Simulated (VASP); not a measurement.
A run of VASP 6.6.1 is set up as follows.

File INCAR:

```
SYSTEM = CaF2
  ALGO = Normal
  EDIFF = 1E-6
  ENCUT = 600
  GGA = PS
  GGA_COMPAT = .False.
  ISIF = 2
  ISMEAR = -1
  LASPH = .True.
  LCHARG = .False.
  LREAL = .False.
  LWAVE = .False.
  NBANDS = 19
  NELM = 120
  PREC = Accurate
  SIGMA = 0.05
```

Contents of KPOINTS:

```
k-points
0
Gamma
  7 7 9
  0 0 0
```

File POSCAR:

```
CaF2
1.0
    3.8231127094      0.0000000000      0.0000000000
    0.0000000000      3.8231127094      0.0000000000
    0.0000000000      0.0000000000      3.0821814832
Ca F
1 2
Direct
    0.0000000000      0.0000000000      0.5000000000
    0.5000000000      0.0000000000      0.0000000000
    0.0000000000      0.5000000000      0.0000000000
```

Potentials or basis: VASP PAW PBE potentials, release 64 (Ca_sv, F).

Command:

```console
$ cat potpaw_PBE.64/Ca_sv/POTCAR potpaw_PBE.64/F/POTCAR > POTCAR
$ mpirun -np 1 vasp_std > vasp.out
```

Q: What does it give for the band gap on the k mesh?

A: 5.08 eV, indirect (least direct gap 5.59 eV).

Q: What does it give for the pressure?

A: -7.1 GPa.

Stress tensor (GPa, compression positive):
```
-6.94  0.00  0.00
 0.00 -6.94  0.00
 0.00  0.00 -7.54
```

Caveat: the PAW data sets were made with another functional, which shifts forces and pressure a little. A k mesh can miss the band edges.

Time and hardware: the PBEsol single point behind this (3 atoms in its input) needed 26 s of wall time on one MPI rank of AMD EPYC 9R45 (Zen 5). The host was shared with other jobs.
